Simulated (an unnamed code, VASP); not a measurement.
## Two plane-wave programs on Si16B

The input INCAR:

```
SYSTEM = Si16B
PREC     = Accurate       ! precision mode
ENCUT    = 520            ! plane-wave cutoff, eV
EDIFF    = 1E-6           ! SCF threshold, eV
ISMEAR   = -1             ! smearing method
SIGMA    = 0.05           ! smearing width, eV
LREAL    = Auto         
LASPH    = .True.         ! aspherical terms in the spheres
NELM     = 150            ! most SCF steps
ALGO     = Normal         ! electronic algorithm
ISIF     = 2              ! what is computed and relaxed
LWAVE    = .False.        ! write WAVECAR
LCHARG   = .False.        ! write CHGCAR
ISPIN    = 2              ! spin polarisation
MAGMOM   = 0 0 0 0 0 0 0 0 0 0 0 0 0 0 0 0 1 ! initial moments
LORBIT   = 11             ! projections on sites
GGA      = PE             ! functional
IBRION   = 2              ! ionic algorithm
NSW      = 45             ! ionic steps
EDIFFG   = -0.08          ! ionic threshold
KPAR     = 2
```

Contents of KPOINTS:

```
Automatic mesh
0
Gamma
  2 2 2
  0 0 0
```

Contents of POSCAR:

```
Si16B
1.0
    0.0000000000      5.4300000000      5.4300000000
    5.4300000000      0.0000000000      5.4300000000
    5.4300000000      5.4300000000      0.0000000000
Si B
16 1
Direct
    0.0000000000      0.0000000000      0.0000000000
    0.1250000000      0.1250000000      0.1250000000
    0.0000000000      0.0000000000      0.5000000000
    0.1250000000      0.1250000000      0.6250000000
    0.0000000000      0.5000000000      0.0000000000
    0.1250000000      0.6250000000      0.1250000000
    0.0000000000      0.5000000000      0.5000000000
    0.1250000000      0.6250000000      0.6250000000
    0.5000000000      0.0000000000      0.0000000000
    0.6250000000      0.1250000000      0.1250000000
    0.5000000000      0.0000000000      0.5000000000
    0.6250000000      0.1250000000      0.6250000000
    0.5000000000      0.5000000000      0.0000000000
    0.6250000000      0.6250000000      0.1250000000
    0.5000000000      0.5000000000      0.5000000000
    0.6250000000      0.6250000000      0.6250000000
    0.2584515000      0.2403736000      0.2390219000
```

Input for the unnamed code:

```yaml
accuracy: low
crystal:
  lattice:
    - [0.0, 5.43, 5.43]
    - [5.43, 0.0, 5.43]
    - [5.43, 5.43, 0.0]
  atoms:
    - { symbol: Si, position: [0.0, 0.0, 0.0] }
    - { symbol: Si, position: [0.125, 0.125, 0.125] }
    - { symbol: Si, position: [0.0, 0.0, 0.5] }
    - { symbol: Si, position: [0.125, 0.125, 0.625] }
    - { symbol: Si, position: [0.0, 0.5, 0.0] }
    - { symbol: Si, position: [0.125, 0.625, 0.125] }
    - { symbol: Si, position: [0.0, 0.5, 0.5] }
    - { symbol: Si, position: [0.125, 0.625, 0.625] }
    - { symbol: Si, position: [0.5, 0.0, 0.0] }
    - { symbol: Si, position: [0.625, 0.125, 0.125] }
    - { symbol: Si, position: [0.5, 0.0, 0.5] }
    - { symbol: Si, position: [0.625, 0.125, 0.625] }
    - { symbol: Si, position: [0.5, 0.5, 0.0] }
    - { symbol: Si, position: [0.625, 0.625, 0.125] }
    - { symbol: Si, position: [0.5, 0.5, 0.5] }
    - { symbol: Si, position: [0.625, 0.625, 0.625] }
    - { symbol: B, position: [0.2584515, 0.2403736, 0.2390219], spin: 1.0 }
magnetization:
  spin_polarized: true
basis:
  ecutwfc: 420.0
kpoints:
  mp_grid: { grid: [2, 2, 2] }
hamiltonian:
  xc: pbe
  pseudopotentials: { kind: paw, paw: { folder: soft_1 } }
scf:
  occupations: { method: fermi_dirac, width: 0.05 }
  lower_state_search: "off"
relax:
  f_tol: 0.08
  max_steps: 25
  adjacent_minimum: "off"
```

Alike in both runs: task relaxation of the atoms; functional PBE; k mesh 2 × 2 × 2; occupations fermi-dirac, width 0.05 eV; collinear spin.

|  | VASP | unnamed code |
| --- | --- | --- |
| version | VASP 6.6.1 | unnamed code |
| potentials or method | VASP PAW PBE potentials, release 64 (Si, B) | scalar-relativistic, plane waves, PAW |
| plane-wave cutoff (eV) | 520 | 420 |
| valence electrons in the cell | 67 | 67 |

|  | VASP | unnamed code | unnamed code less VASP |
| --- | --- | --- | --- |
| net moment per atom (μB) | 0.00 | 0.00 | 0.000 |

The unnamed code's warnings: seeded moment not kept.

The k mesh is coarse, so the values compare programs but aren't converged.

How long it took:

- unnamed code: 170 s of wall time on 1 thread of an Arm Neoverse V2, started by `dft run input.yaml --threads 1 --pin off --max-ram 3072MiB --backend cpu --events-out ev --progress --plain --runs-dir out`.

Each run was timed once on a shared host, so it is rough. The unnamed code's time covers its whole relaxation, of 10 steps. The unnamed code was a development build.
